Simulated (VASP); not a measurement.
# Ru (Fd-3m) in VASP: relaxation of cell and atoms with PBE

Aim: the relaxation of cell and atoms of Ru with PBE.

Program: VASP 6.6.1. These are calculated values, not measurements. Logs are shortened: lines on timing, memory, paths and dates and some standing lists are left out, and cuts for length are marked.

## (1) The cell of the first run

It takes space group Fd-3m (No. 227, cubic). Conventional cell: a = 7.058 Å, b = 7.058 Å, c = 7.058 Å, α = 90.00°, β = 90.00°, γ = 90.00°. Ru (site symmetry -3m) has 12 Ru at 2.50 to 2.93 Å within 3.3 Å. Within 3.9 Å of Ru (site symmetry -43m) lie 16 Ru at 2.93 to 3.06 Å.

This isn't the form of Ru at room conditions, which is hcp.

## (2) Relaxation of cell and atoms, PBE

INCAR reads:

```
PREC     = Accurate       # precision mode
ENCUT    = 500            # plane-wave cutoff, eV
EDIFF    = 1E-7           # SCF threshold, eV
ISMEAR   = 0              # smearing method
SIGMA    = 0.1            # smearing width, eV
LREAL    = F              # projectors in reciprocal space
LASPH    = T              # aspherical terms in the spheres
NELM     = 120            # most SCF steps
ALGO     = Normal         # electronic algorithm
ISIF     = 3              # what is computed and relaxed
LWAVE    = F              # write WAVECAR
LCHARG   = F              # write CHGCAR
GGA      = PE             # functional
IBRION   = 2              # ionic algorithm
NSW      = 100            # ionic steps
EDIFFG   = -0.01          # ionic threshold
GGA_COMPAT= F            
NELMIN   = 4
```

KPOINTS reads:

```
Automatic mesh
0
Gamma
  10 10 10
```

POSCAR reads:

```
Ru
1.0
    0.0000000000      3.5290697159      3.5290697159
    3.5290697159      0.0000000000      3.5290697159
    3.5290697159      3.5290697159      0.0000000000
Ru
6
Direct
    0.1250000000      0.1250000000      0.1250000000
    0.1250000000      0.1250000000      0.6250000000
    0.1250000000      0.6250000000      0.1250000000
    0.6250000000      0.1250000000      0.1250000000
    0.5000000000      0.5000000000      0.5000000000
    0.7500000000      0.7500000000      0.7500000000
```

Potentials or basis: VASP PAW PBE potentials, release 64 (Ru_pv).

Run with:

```
cat potpaw_PBE.64/Ru_pv/POTCAR > POTCAR
mpirun -np 1 vasp_std > vasp.out
```

OUTCAR:

```text
PREC = Accurate
   ENCUT = 500
   EDIFF = 1E-7
   ISMEAR = 0
   LREAL = F
   LASPH = T
   NELM = 120
   ISIF = 3
   GGA = PE
   IBRION = 2
   NSW = 100
   EDIFFG = -0.01
   NELMIN = 4

 ion  position               nearest neighbor table
   1  0.125  0.125  0.125-   2 2.50   3 2.50   4 2.50   2 2.50   3 2.50   4 2.50   6 2.93   5 2.93
                             6 2.93   5 2.93   6 2.93   5 2.93
   2  0.125  0.125  0.625-   1 2.50   1 2.50   3 2.50   4 2.50   3 2.50   4 2.50   6 2.93   5 2.93
                             6 2.93   5 2.93   6 2.93   5 2.93
   3  0.125  0.625  0.125-   1 2.50   2 2.50   1 2.50   2 2.50   4 2.50   4 2.50   5 2.93   6 2.93
                             5 2.93   6 2.93   6 2.93   5 2.93
   4  0.625  0.125  0.125-   1 2.50   2 2.50   3 2.50   1 2.50   2 2.50   3 2.50   5 2.93   6 2.93
                             5 2.93   5 2.93   6 2.93   6 2.93
   5  0.500  0.500  0.500-   1 2.93   2 2.93   3 2.93   1 2.93   2 2.93   4 2.93   1 2.93   3 2.93
                             4 2.93   2 2.93   3 2.93   4 2.93   6 3.06   6 3.06   6 3.06   6 3.06
   6  0.750  0.750  0.750-   2 2.93   3 2.93   4 2.93   1 2.93   3 2.93   4 2.93   1 2.93   2 2.93
                             4 2.93   1 2.93   2 2.93   3 2.93   5 3.06   5 3.06   5 3.06   5 3.06

  LATTYP: Found a face centered cubic cell.
 ALAT       =     7.0581394318

  Lattice vectors:

 A1 = (   0.0000000000,   3.5290697159,   3.5290697159)
 A2 = (   3.5290697159,   0.0000000000,   3.5290697159)
 A3 = (   3.5290697159,   3.5290697159,   0.0000000000)

Analysis of symmetry for initial positions (statically):
=====================================================================
 Subroutine PRICEL returns:
 Original cell was already a primitive cell.

 Routine SETGRP: Setting up the symmetry group for a
 face centered cubic supercell.

 Subroutine GETGRP returns: Found 48 space group operations
 (whereof 24 operations were pure point group operations)
 out of a pool of 48 trial point group operations.

The static configuration has the point symmetry T_d .
 The point group associated with its full space group is O_h .

Analysis of symmetry for dynamics (positions and initial velocities):
=====================================================================
 Subroutine PRICEL returns:
 Original cell was already a primitive cell.

 Routine SETGRP: Setting up the symmetry group for a
 face centered cubic supercell.

 Subroutine GETGRP returns: Found 48 space group operations
 (whereof 24 operations were pure point group operations)
 out of a pool of 48 trial point group operations.

The dynamic configuration has the point symmetry T_d .
 The point group associated with its full space group is O_h .

 Subroutine INISYM returns: Found 48 space group operations
 (whereof 24 operations are pure point group operations),
 and found     1 'primitive' translations

----------------------------------------------------------------------------------------

                                     Primitive cell

  volume of cell :      87.9044

  direct lattice vectors                    reciprocal lattice vectors
     0.000000000  3.529069716  3.529069716    -0.141680397  0.141680397  0.141680397
     3.529069716  0.000000000  3.529069716     0.141680397 -0.141680397  0.141680397
     3.529069716  3.529069716  0.000000000     0.141680397  0.141680397 -0.141680397

  length of vectors
     4.990858255  4.990858255  4.990858255     0.245397647  0.245397647  0.245397647

  position of ions in fractional coordinates (direct lattice)
     0.125000000  0.125000000  0.125000000
     0.125000000  0.125000000  0.625000000
     0.125000000  0.625000000  0.125000000
     0.625000000  0.125000000  0.125000000
     0.500000000  0.500000000  0.500000000
     0.750000000  0.750000000  0.750000000

  ion indices of the primitive-cell ions
   primitive index   ion index
                 1           1
                 2           2
                 3           3
                 4           4
                 5           5
                 6           6

----------------------------------------------------------------------------------------

 KPOINTS: Automatic mesh

Automatic generation of k-mesh.
 Grid dimensions read from file:
 generate k-points for:   10   10   10

 Generating k-lattice:

  Cartesian coordinates                     Fractional coordinates (reciprocal lattice)
    -0.014168040  0.014168040  0.014168040     0.100000000  0.000000000  0.000000000
     0.014168040 -0.014168040  0.014168040     0.000000000  0.100000000  0.000000000
     0.014168040  0.014168040 -0.014168040     0.000000000  0.000000000  0.100000000

  Length of vectors
     0.024539765  0.024539765  0.024539765

  Shift w.r.t. Gamma in fractional coordinates (k-lattice)
     0.000000000  0.000000000  0.000000000

 Subroutine IBZKPT returns following result:
 ===========================================

 Found     47 irreducible k-points:

 Following reciprocal coordinates:
            Coordinates               Weight
  0.000000  0.000000  0.000000      1.000000
  0.100000  0.000000  0.000000      8.000000
  0.200000  0.000000  0.000000      8.000000
  0.300000  0.000000  0.000000      8.000000
  0.400000  0.000000  0.000000      8.000000
  0.500000  0.000000  0.000000      4.000000
[... 16 lines left out ...]
  0.300000  0.300000  0.000000      6.000000
  0.400000  0.300000  0.000000     24.000000
 [... further k-points ...]
   k-points           NKPTS =     47   k-points in BZ     NKDIM =     47   number of bands    NBANDS=     50
   number of dos      NEDOS =    301   number of ions     NIONS =      6
   total plane-waves  NPLWV =  46656
   dimension x,y,z NGX =    36 NGY =   36 NGZ =   36
   dimension x,y,z NGXF=    72 NGYF=   72 NGZF=   72
   ions per type =               6
   NGX,Y,Z   is equivalent  to a cutoff of  11.99, 11.99, 11.99 a.u.
   NGXF,Y,Z  is equivalent  to a cutoff of  23.98, 23.98, 23.98 a.u.
 SYSTEM =  unknown system
   PREC   = accura    normal or accurate (medium, high low for compatibility)
   ISTART =      0    job   : 0-new  1-cont  2-samecut
   ICHARG =      2    charge: 1-file 2-atom 10-const
   ISPIN  =      1    spin polarized calculation?
   LNONCOLLINEAR =      F non collinear calculations
   LSORBIT =      F    spin-orbit coupling
   LASPH  =      T    aspherical Exc in radial PAW
   ENCUT  =  500.0 eV  36.75 Ry    6.06 a.u.   9.10  9.10  9.10*2*pi/ulx,y,z
   NELM   =    120;   NELMIN=  4; NELMDL= -5     # of ELM steps
   EDIFF  = 0.1E-06   stopping-criterion for ELM
   LREAL  =      F    real-space projection
   EDIFFG = -.1E-01   stopping-criterion for IOM
   NSW    =    100    number of steps for IOM
   IBRION =      2    ionic relax: 0-MD 1-quasi-New 2-CG
   NFREE  =      1    steps in history (QN), initial steepest desc. (CG)
   ISIF   =      3    stress and relaxation
   ISYM   =      2    0-nonsym 1-usesym 2-fastsym
   POTIM  = 0.5000    time-step for ionic-motion
   TEBEG  =    0.0;   TEEND  =   0.0 temperature during run
   PSTRESS=    0.0 pullay stress
   NELECT =      84.0000    total number of electrons
   NUPDOWN=      -1.0000    fix difference up-down
   EMIN   =  10.00;   EMAX   =-10.00  energy-range for DOS
   EFERMI =   0.00;   METHOD = LEGACY
   ISMEAR =     0;   SIGMA  =   0.10  broadening in eV -4-tet -1-fermi 0-gaus
   EFERMI_NEDOS =   21; number of points for ismear=-14 and -15
   IALGO  =     38    algorithm
   IMIX   =      4    mixing-type and parameters
     AMIX     =   0.40;   BMIX     =  1.00
     AMIX_MAG =   1.60;   BMIX_MAG =  1.00
  volume/ion in A,a.u.               =      14.65        98.87
  Fermi-wavevector in a.u.,A,eV,Ry     =   1.612492  3.047169 35.376942  2.600132
  Thomas-Fermi vector in A             =   2.707714
   LORBIT       =      0    0 simple, 1 ext, 2 COOP (PROOUT), +10 PAW based schemes
   GGA     = PE    functional components
   LHFCALC =     F    Hartree Fock is set to
   AEXX    =    0.0000 exact exchange contribution
   IVDW    =     0    specifies the selected vdW correction
   LEPSILON=     F    determine dielectric tensor
   LRPA    =     F    only Hartree local field effects (RPA)
 conjugate gradient relaxation of ions
 non-spin polarized calculation
 Gauss-broadening in eV      SIGMA  =   0.10
  energy-cutoff  :      500.00
  volume of cell :       87.90
 maximum number of plane-waves:      2252
   NGX = 19   NGY = 19   NGZ = 19

--------------------------------------- Ionic step        1  -------------------------------------------

 number of electron      84.0000017 magnetization

 Free energy of the ion-electron system (eV)
  ---------------------------------------------------
  ext. energy  EPLUGINS =         0.00000000
  ---------------------------------------------------
  free energy    TOTEN  =       -51.65853984 eV

  energy without entropy =      -51.59816873  energy(sigma->0) =      -51.62835428

------------------------ aborting loop because EDIFF is reached ----------------------------------------

  FORCE on cell =-STRESS in cart. coord.  units (eV):
  Direction    XX          YY          ZZ          XY          YZ          ZX
  --------------------------------------------------------------------------------------
  -------------------------------------------------------------------------------------
  Total        0.1003819      0.1003819      0.1003819     -0.0000000      0.0000000      0.0000000
  in kB        1.8295971      1.8295971      1.8295971     -0.0000000      0.0000000      0.0000000
  external PRESSURE =       1.8295971 kB  Pullay stress =       0.0000000 kB
[... 65 lines left out ...]
  energy  without entropy=      -51.5977290768  energy(sigma->0) =      -51.62803824

--------------------------------------- Ionic step        3  -------------------------------------------

 number of electron      84.0000018 magnetization

 Free energy of the ion-electron system (eV)
  ---------------------------------------------------
  ext. energy  EPLUGINS =         0.00000000
  ---------------------------------------------------
  free energy    TOTEN  =       -51.65857283 eV

  energy without entropy =      -51.59813318  energy(sigma->0) =      -51.62835300

 E-fermi :  11.6876     XC(G=0): -13.5961

 val. band max:       11.6863988181   @ k =   0.5000   0.4000   0.1000
 cond. band min:      11.6887230234   @ k =  -0.4000   0.3000   0.1000
 fundamental gap:      0.0023242054
 Fermi energy:        11.6875558998

 k-point     1 :       0.0000    0.0000    0.0000
  band No.  band energies     occupation
      1     -32.8245      2.00000
      2     -31.9272      2.00000
      3     -31.9272      2.00000
      4     -31.9272      2.00000
      5     -31.5977      2.00000
      6     -31.5977      2.00000
[... 1261 lines left out ...]
     49      12.8280      0.00000
     50      14.0399      0.00000

 [... further k-points ...]

------------------------ aborting loop because EDIFF is reached ----------------------------------------

  FORCE on cell =-STRESS in cart. coord.  units (eV):
  Direction    XX          YY          ZZ          XY          YZ          ZX
  --------------------------------------------------------------------------------------
  -------------------------------------------------------------------------------------
  Total        0.0013209      0.0013209      0.0013209     -0.0000000      0.0000000      0.0000000
  in kB        0.0240592      0.0240592      0.0240592     -0.0000000      0.0000000      0.0000000
  external PRESSURE =       0.0240592 kB  Pullay stress =       0.0000000 kB
[... 21 lines left out ...]
  FREE ENERGIE OF THE ION-ELECTRON SYSTEM (eV)
  ---------------------------------------------------
  free  energy   TOTEN  =       -51.6585728268 eV

  energy  without entropy=      -51.5981331754  energy(sigma->0) =      -51.62835300

 reached required accuracy - stopping structural energy minimisation
```

It took 9.3 min on 1 thread of Oxide Virtual Turin-like, shared host; peak memory 0.26 GiB.

Results:

| Item | Value |
| --- | --- |
| Free energy | -51.6586 eV |
| Relaxed volume | 14.66 Å³/atom |
| Relaxed cell | a = 4.992 Å, b = 4.992 Å, c = 4.992 Å, α = 60.00°, β = 60.00°, γ = 60.00° |
| Space group after relaxing (to 0.1 Å) | Fd-3m (No. 227) |
| Energy gained by relaxing | 0.0 meV/atom |
| Ionic steps | 3 |
| Pressure after relaxing | 0.0 GPa |
| Band gap on the k mesh | zero (bands 42 and 43 overlap by 0.86 eV) |

Final structure:
```xyz
6
Lattice="0.0000 3.5299 3.5299 3.5299 0.0000 3.5299 3.5299 3.5299 0.0000" Properties=species:S:1:pos:R:3 pbc="T T T"
Ru    0.8825    0.8825    0.8825
Ru    2.6474    2.6474    0.8825
Ru    2.6474    0.8825    2.6474
Ru    0.8825    2.6474    2.6474
Ru    3.5299    3.5299    3.5299
Ru    5.2948    5.2948    5.2948
```

Levels at points of the mesh, in eV from the Fermi level:
| k point | band 39 | band 40 | band 41 | band 42 | band 43 | band 44 | band 45 | band 46 |
| --- | --- | --- | --- | --- | --- | --- | --- | --- |
| (0.00, 0.00, 0.00) | -0.23 | -0.23 | -0.23 | 0.62 | 0.62 | 0.62 | 1.23 | 1.23 |
| (0.50, 0.00, 0.00) | -0.85 | -0.85 | -0.67 | -0.36 | -0.11 | 0.07 | 0.07 | 0.81 |
| (0.50, 0.50, 0.00) | -0.74 | -0.74 | -0.67 | -0.67 | 0.26 | 0.26 | 0.32 | 0.32 |
